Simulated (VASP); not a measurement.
# Al in VASP: further runs, part 2 of 2

VASP 6.6.1. The steps go on from the part before.

## (3) Single point, PBE+D3(BJ)

INCAR reads:

```
  PREC = Accurate
  ENCUT = 400
  EDIFF = 1E-6
  ISMEAR = 1
  SIGMA = 0.1
  LREAL = False
  LASPH = True
  NELM = 120
  ALGO = Normal
  ISIF = 2
  LWAVE = False
  LCHARG = False
  GGA = PE
  IVDW = 12
  NBANDS = 38
  GGA_COMPAT = False
  NELMDL = -8
```

KPOINTS reads:

```
regular mesh
0
Gamma
  6 6 1
```

POSCAR reads:

```
Al
1.0
    5.7275649276      0.0000000000      0.0000000000
    0.0000000000      5.7275649276      0.0000000000
    0.0000000000      0.0000000000     22.5750000000
Al
16
Direct
    0.2500000000      0.2500000000      0.1107419700
    0.7500000000      0.2500000000      0.1107419700
    0.2500000000      0.7500000000      0.1107419700
    0.7500000000      0.7500000000      0.1107419700
    0.0000000000      0.0000000000      0.2004429700
    0.5000000000      0.0000000000      0.2004429700
    0.0000000000      0.5000000000      0.2004429700
    0.5000000000      0.5000000000      0.2004429700
    0.2500045400      0.2499690200      0.2870133300
    0.7497460500      0.2500496000      0.2869705400
    0.2500113200      0.7500469600      0.2870174500
    0.7498238100      0.7498737200      0.2870049600
   -0.0002749300      0.0004048300      0.3758614500
    0.5000865800     -0.0003435800      0.3759778300
   -0.0003427300      0.5002465500      0.3758777500
    0.4996619700      0.4995966200      0.3760085300
```

Potentials or basis: VASP PAW PBE potentials, release 64 (Al).

Started as:

```bash
$ cat potpaw_PBE.64/Al/POTCAR > POTCAR
$ mpirun -np 1 vasp_std > vasp.out
```

OUTCAR:

```text
PREC = Accurate
   ENCUT = 400
   EDIFF = 1E-6
   ISMEAR = 1
   LREAL = False
   LASPH = True
   NELM = 120
   ISIF = 2
   GGA = PE
   IVDW = 12
   NELMDL = -8
 IVDW          = 12

 ion  position               nearest neighbor table
   1  0.250  0.250  0.111-   2 2.86   3 2.86   3 2.86   2 2.86   7 2.86   8 2.86   5 2.86   6 2.86

   2  0.750  0.250  0.111-   1 2.86   4 2.86   4 2.86   1 2.86   7 2.86   8 2.86   5 2.86   6 2.86

   3  0.250  0.750  0.111-   1 2.86   4 2.86   1 2.86   4 2.86   7 2.86   8 2.86   5 2.86   6 2.86
[... 23 lines left out ...]
  15  1.000  0.500  0.376-  12 2.85  11 2.85  10 2.85   9 2.85  13 2.86  16 2.86  16 2.86  13 2.86

  16  0.500  0.500  0.376-   9 2.85  10 2.85  11 2.85  12 2.85  14 2.86  15 2.86  15 2.86  14 2.86

  LATTYP: Found a simple tetragonal cell.
 ALAT       =     5.7275649276
 C/A-ratio  =     3.9414655766

  Lattice vectors:

 A1 = (   5.7275649276,   0.0000000000,   0.0000000000)
 A2 = (   0.0000000000,   5.7275649276,   0.0000000000)
 A3 = (   0.0000000000,   0.0000000000,  22.5750000000)

Analysis of symmetry for initial positions (statically):
=====================================================================
 Subroutine PRICEL returns:
 Original cell was already a primitive cell.

 Routine SETGRP: Setting up the symmetry group for a
 simple tetragonal supercell.

 Subroutine GETGRP returns: Found  1 space group operations
 (whereof  1 operations were pure point group operations)
 out of a pool of 16 trial point group operations.

The static configuration has the point symmetry C_1 .

Analysis of symmetry for dynamics (positions and initial velocities):
=====================================================================
 Subroutine PRICEL returns:
 Original cell was already a primitive cell.

[... 152 lines left out ...]
  Fermi-wavevector in a.u.,A,eV,Ry     =   0.657606  1.242696  5.883786  0.432446
  Thomas-Fermi vector in A             =   1.729167
   LORBIT       =      0    0 simple, 1 ext, 2 COOP (PROOUT), +10 PAW based schemes
   GGA     = PE    functional components
   LHFCALC =     F    Hartree Fock is set to
   AEXX    =    0.0000 exact exchange contribution
   IVDW    =    12    specifies the selected vdW correction
   LEPSILON=     F    determine dielectric tensor
   LRPA    =     F    only Hartree local field effects (RPA)
 non-spin polarized calculation
 Methfessel and Paxton  Order N= 1 SIGMA  =   0.10
  energy-cutoff  :      400.00
  volume of cell :      740.57
 maximum number of plane-waves:     13501
 NGX is ok and might be reduce to    40

 number of electron      48.0000001 magnetization

 Free energy of the ion-electron system (eV)
  ---------------------------------------------------
  ext. energy  EPLUGINS =         0.00000000
  ---------------------------------------------------
  free energy    TOTEN  =       -56.02710597 eV

  energy without entropy =      -56.01601721  energy(sigma->0) =      -56.02340971

 E-fermi :   0.1913     XC(G=0):  -4.5003

 val. band max:        0.1900934940   @ k =   0.0000   0.1667   0.0000
 cond. band min:       0.1947061477   @ k =   0.1667   0.0000   0.0000
 fundamental gap:      0.0046126537
 Fermi energy:         0.1913239657

 k-point     1 :       0.0000    0.0000    0.0000
  band No.  band energies     occupation
      1     -10.5719      2.00000
      2      -9.1063      2.00000
      3      -6.9680      2.00000
      4      -6.1484      2.00000
      5      -6.1483      2.00000
      6      -6.1425      2.00000
[... 769 lines left out ...]
     35       2.5506      0.00000
     36       2.5514      0.00000
 [bands above 36 left out]

------------------------ aborting loop because EDIFF is reached ----------------------------------------

 Edisp (eV)   -3.87269

 E8    (eV) :    -1.8029

  FORCE on cell =-STRESS in cart. coord.  units (eV):
  Direction    XX          YY          ZZ          XY          YZ          ZX
  --------------------------------------------------------------------------------------
  -------------------------------------------------------------------------------------
  Total      -9.39458    -9.39456    -0.00599     0.00003     0.00099     0.00935
  in kB     -20.32451   -20.32448    -0.01297     0.00007     0.00214     0.02022
  external pressure =      -13.55 kB  Pullay stress =        0.00 kB

 VOLUME and BASIS-vectors are now :
 -----------------------------------------------------------------------------
  energy-cutoff  :      400.00
  volume of cell :      740.57
      direct lattice vectors                 reciprocal lattice vectors
     5.727564928  0.000000000  0.000000000     0.174594267  0.000000000  0.000000000
     0.000000000  5.727564928  0.000000000     0.000000000  0.174594267  0.000000000
     0.000000000  0.000000000 22.575000000     0.000000000  0.000000000  0.044296788

 POSITION                                       TOTAL-FORCE (eV/Angst)
 -----------------------------------------------------------------------------------
      1.43189      1.43189      2.50000         0.000241      0.000053      0.024853
      4.29567      1.43189      2.50000        -0.000192      0.000049      0.024857
      1.43189      4.29567      2.50000         0.000225     -0.000073      0.024755
      4.29567      4.29567      2.50000        -0.000218     -0.000022      0.024875
      0.00000      0.00000      4.52500        -0.000897     -0.000464     -0.039897
      2.86378      0.00000      4.52500        -0.000451     -0.000564     -0.043236
[... 8 lines left out ...]
      5.72560      2.86519      8.48544         0.001596     -0.000402      0.017349
      2.86185      2.86147      8.48839         0.001127      0.002880      0.012337
 -----------------------------------------------------------------------------------
    total drift:                                0.000003      0.000000     -0.000011

  FREE ENERGIE OF THE ION-ELECTRON SYSTEM (eV)
  ---------------------------------------------------
  free  energy   TOTEN  =       -59.8997939913 eV

  energy  without entropy=      -59.8887052334  energy(sigma->0) =      -59.89609774
```

OSZICAR:

```text
N       E                     dE             d eps       ncg     rms          rms(c)
DAV:   1     0.138339537474E+03    0.13834E+03   -0.12485E+04  1520   0.729E+02
DAV:   2    -0.486403347754E+02   -0.18698E+03   -0.17561E+03  2084   0.143E+02
DAV:   3    -0.583027847814E+02   -0.96625E+01   -0.93275E+01  1904   0.319E+01
[... 19 lines left out ...]
DAV:  23    -0.560270756298E+02   -0.28081E-04   -0.14286E-06  1476   0.223E-03    0.939E-04
DAV:  24    -0.560270985479E+02   -0.22918E-04   -0.13349E-06  1448   0.191E-03    0.376E-04
DAV:  25    -0.560271047727E+02   -0.62248E-05   -0.39563E-07  1460   0.114E-03    0.339E-04
DAV:  26    -0.560271059320E+02   -0.11594E-05   -0.64773E-08  1180   0.643E-04    0.153E-04
DAV:  27    -0.560271059656E+02   -0.33601E-07   -0.11767E-08  1002   0.417E-04
   1 F= -.59899794E+02 E0= -.59896098E+02  d E =-.110888E-01
```

stdout:

```text
POSCAR found type information on POSCAR Al
 POSCAR found :  1 types and      16 ions
 scaLAPACK will be used
 LDA part: xc-table for (Slater+PW92), standard interpolation
 POSCAR, INCAR and KPOINTS ok, starting setup
 FFT: planning ... GRIDC
 FFT: planning ... GRID_SOFT
 FFT: planning ... GRID
 WAVECAR not read
 entering main loop
```

Wall time 9.9 min (1 thread of Oxide Virtual Turin-like, shared host); peak memory 0.58 GiB.

What came out:

* Free energy: -59.8998 eV
* Largest force: 0.044 eV/Å
* Band gap on the k mesh: zero (bands 24 and 25 overlap by 1.01 eV)
* Dispersion energy per atom: -0.242 eV

Forces in eV/Å, atoms in the order of the input:
```
Al   0.000  0.000  0.025
Al   0.000  0.000  0.025
Al   0.000  0.000  0.025
Al   0.000  0.000  0.025
Al  -0.001  0.000 -0.040
Al   0.000 -0.001 -0.043
Al   0.001  0.000 -0.041
Al  -0.002  0.001 -0.044
Al  -0.002  0.001  0.001
Al   0.002 -0.002  0.003
Al  -0.001 -0.002  0.002
Al   0.000  0.003  0.001
Al   0.004 -0.004  0.018
Al  -0.004  0.002  0.014
Al   0.002  0.000  0.017
Al   0.001  0.003  0.012
```

Levels at points of the mesh, in eV from the Fermi level:
| k point | band 21 | band 22 | band 23 | band 24 | band 25 | band 26 | band 27 | band 28 |
| --- | --- | --- | --- | --- | --- | --- | --- | --- |
| (0.00, 0.00, 0.00) | -1.29 | -1.26 | -1.26 | 0.04 | 0.04 | 0.04 | 0.04 | 0.22 |
| (0.50, 0.00, 0.00) | -0.99 | -0.99 | -0.91 | -0.91 | 0.42 | 0.43 | 1.06 | 1.07 |
| (0.00, 0.50, 0.00) | -0.99 | -0.99 | -0.91 | -0.91 | 0.43 | 0.43 | 1.06 | 1.06 |
| (0.50, 0.50, 0.00) | 0.12 | 0.12 | 0.13 | 0.13 | 0.81 | 0.81 | 0.81 | 0.81 |

Caveat: there is no dipole correction, which matters where the two faces differ.

The gap in the log of VASP goes by the Fermi energy; the results here count the filled bands.